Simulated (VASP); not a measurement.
# As: single point with PBE

As:

```
CELL_PARAMETERS angstrom
4.78548 0.00000 0.00000
-2.39274 4.14435 0.00000
0.00000 0.00000 2.78951
ATOMIC_POSITIONS crystal
As 0.00000 0.00000 0.00000
As 0.33333 0.66667 0.50000
As 0.66667 0.33333 0.50000
```

This isn't the form of As at room conditions, which is rhombohedral.

* Program: VASP 6.6.1
* Task: single point
* Functional: PBE
* Potentials or basis: VASP PAW PBE potentials, release 64 (As)
* Cutoff: 520 eV
* k mesh: 10 × 10 × 15
* Occupations: fermi-dirac, width 0.1 eV
* Spin: no spin polarisation
* Dipole correction: no
* Further INCAR settings: ALGO = Normal; EDIFF = 1e-06; NBANDS = 14

```yaml
Pressure: 3.9 GPa
Band_gap_on_the_k_mesh: zero (an odd number of electrons rules out a gap without spin polarisation)
```

Stress tensor (GPa, compression positive):
```
4.18 0.00 0.00
0.00 4.18 0.00
0.00 0.00 3.36
```

Levels at points of the mesh, in eV from the Fermi level:
| k point | band 5 | band 6 | band 7 | band 8 | band 9 | band 10 | band 11 | band 12 |
| --- | --- | --- | --- | --- | --- | --- | --- | --- |
| (0.00, 0.00, 0.00) | -4.82 | -4.53 | -4.53 | 2.60 | 5.90 | 5.90 | 6.85 | 6.88 |
| (0.50, 0.00, 0.00) | -1.32 | -1.08 | 1.04 | 1.47 | 2.41 | 4.38 | 4.41 | 6.20 |

It took 20 s on 1 thread of Intel(R) Xeon(R) 6975P-C (Granite Rapids) (shared host), peak memory 0.22 GiB.

Caveat: the cell stands under pressure; an odd number of electrons without spin polarisation forces a metal; a magnetic or distorted state may lie lower.
